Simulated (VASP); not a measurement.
Crystal: AlN.

```
Al N
1.0
     3.08862    0.00000   -0.15443
    -1.54431    2.67482    0.07722
    -0.24718    0.00000    5.14133
Al N
2 2
Cartesian
  -0.0004 1.7832 0.0078
  1.4203 0.8916 2.5013
  -0.0948 1.7832 1.9716
  1.3259 0.8916 4.4650
```

This cell differs from its parent crystal: engineering shear strain xz -0.1000, normal strain along z +0.0400.

```yaml
Program: VASP 6.6.1
Task: relaxation of the atoms
Functional: LDA
Potentials_or_basis: VASP PAW LDA potentials, release 64 (Al, N)
Cutoff: 520 eV
k_mesh: 9 × 9 × 6
Occupations: gaussian, width 0.05 eV
Spin: no spin polarisation
```

At the start: pressure -5.8 GPa; volume 10.59 Å³/atom.

Question: Where does the relaxation end?

Answer: Over 6 steps the energy falls by 8.6 meV/atom at a fixed cell; space group Cc (No. 9, to 0.1 Å) before and after.

The path:
```
step  energy change (eV)  largest force (eV/Å)  pressure (GPa)
   1              0.0000                0.7012           -5.77
   2             -0.0283                0.2908           -6.90
   3             -0.0329                0.1379           -6.68
   4             -0.0342                0.0345           -6.74
   5             -0.0342                0.0197           -6.73
   6             -0.0342                0.0096           -6.72
```

Final structure:
```cif
data_structure
_symmetry_space_group_name_H-M 'P 1'
_symmetry_Int_Tables_number 1
_cell_length_a 3.0925
_cell_length_b 3.0896
_cell_length_c 5.1473
_cell_angle_alpha 87.193
_cell_angle_beta 95.615
_cell_angle_gamma 120.031
_cell_volume 42.37
loop_
_atom_site_label
_atom_site_type_symbol
_atom_site_fract_x
_atom_site_fract_y
_atom_site_fract_z
_atom_site_occupancy
Al1 Al 0.33945 0.66714 0.00528 1
Al2 Al 0.67231 0.33286 0.50528 1
N1 N 0.32828 0.66831 0.37972 1
N2 N 0.65997 0.33169 0.87972 1
```

Caveat: the cell differs from its parent crystal (engineering shear strain xz -0.1000, normal strain along z +0.0400).

The LDA relaxation behind this (4 atoms in its input) took 65 s of wall time on one MPI rank of Intel Xeon 6975P-C (Granite Rapids). Command: `mpirun -np 1 vasp_std > vasp.out`. The host was shared with other jobs, which can slow a run.
